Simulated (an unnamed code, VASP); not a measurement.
**CaNiW4: VASP beside the unnamed code**

```xyz
6
Lattice="0.0000 3.7943 3.7943 3.7943 0.0000 3.7943 3.7943 3.7943 0.0000" Properties=species:S:1:pos:R:3 pbc="T T T"
Ca    0.0000    0.0000    0.0000
Ni    1.8972    1.8972    1.8972
W     2.8422    4.7464    2.8422
W     2.8422    2.8422    4.7464
W     4.7464    4.7464    4.7464
W     4.7464    2.8422    2.8422
```

Alike in both runs: functional PBE; k mesh 4 × 4 × 4; occupations gaussian, width 0.1 eV; no spin polarisation.

The unnamed code relaxed the structure, and its values are those at the end. VASP's run is a single point on that final structure, the one shown.

|  | VASP | unnamed code |
| --- | --- | --- |
| version | VASP 6.6.1 | unnamed code |
| potentials or method | VASP PAW PBE potentials, release 64 (Ca_sv, Ni, W_sv) | scalar-relativistic, plane waves, PAW |
| plane-wave cutoff (eV) | 520 | 420 |
| valence electrons in the cell | 76 | 84 |

```tsv
	VASP	unnamed code	unnamed code less VASP
gap on the k mesh at the Fermi level (eV)	none	none	-
pressure (GPa)	0.2	-0.2	-0.47
rms of the force components (eV/Å)	0.001	0.005	+0.0044
```

A gap of «none» marks a metal or a gap that the smearing closes. VASP's potentials hold 76 valence electrons a cell and the unnamed code's 84, so a difference there can come from the potentials and not from the codes.

Spin-orbit coupling is off throughout.

Run times:

- unnamed code: 18 s of wall time on 1 thread of an Arm Neoverse V1, started by `dft run input.yaml --threads 1 --pin off --max-ram 2560MiB --backend cpu --events-out ev --progress --plain --runs-dir out`.

Each run was timed once on a host shared with other jobs, which can slow it. The unnamed code's time covers its whole relaxation, of 4 steps. The unnamed code was a development build. These times show the scale of the cost.
